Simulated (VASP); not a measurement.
Wanted: the native input for a VASP 6.6.1 run.

* Task: single point
* Functional: LDA
* Potentials or basis: VASP PAW LDA potentials, release 64 (Ca_sv, O)
* Cutoff: 520 eV
* k mesh: 4 × 4 × 4
* Occupations: gaussian, width 0.01 eV
* Spin: no spin polarisation
* Dipole correction: no
* Further INCAR settings: ALGO = Normal; EDIFF = 1e-06; NBANDS = 15

The structure of CaO lies in POSCAR:

```
CaO
1.0
    0.0000000000      2.3975473901      2.3975473901
    2.3975473901      0.0000000000      2.3975473901
    2.3975473901      2.3975473901      0.0000000000
Ca O
1 1
Direct
    0.0000000000      0.0000000000      0.0000000000
    0.5000000000      0.5000000000      0.5000000000
```

One way to write it, as run:

INCAR

```
SYSTEM = CaO
PREC     = Accurate       ! precision mode
ENCUT    = 520            ! plane-wave cutoff, eV
EDIFF    = 1E-6           ! SCF threshold, eV
ISMEAR   = 0              ! smearing method
SIGMA    = 0.01           ! smearing width, eV
LREAL    = .False.        ! projectors in reciprocal space
LASPH    = .True.         ! aspherical terms in the spheres
NELM     = 100            ! most SCF steps
ALGO     = Normal         ! electronic algorithm
ISIF     = 2              ! what is computed and relaxed
LWAVE    = .False.        ! write WAVECAR
LCHARG   = .True.         ! write CHGCAR
LELF     = .True.         ! ELF
LVHAR    = .True.       
NBANDS   = 15             ! bands
```

KPOINTS

```
regular mesh
0
Gamma
  4 4 4
  0 0 0
```

Potentials or basis: VASP PAW LDA potentials, release 64 (Ca_sv, O).

The run is started by

```sh
$ cat potpaw_LDA.64/Ca_sv/POTCAR potpaw_LDA.64/O/POTCAR > POTCAR
$ mpirun -np 1 vasp_std > vasp.out
```

It gave:

```yaml
Pressure: -5.4 GPa
Band_gap_on_the_k_mesh: 3.45 eV (least direct gap 3.82 eV)
```

Caveat: the k points lie up to 0.57 Å⁻¹ apart.

Run time: 4.3 s on 1 thread of Intel(R) Xeon(R) Platinum 8488C (Sapphire Rapids), on a shared host, peak memory 0.14 GiB.
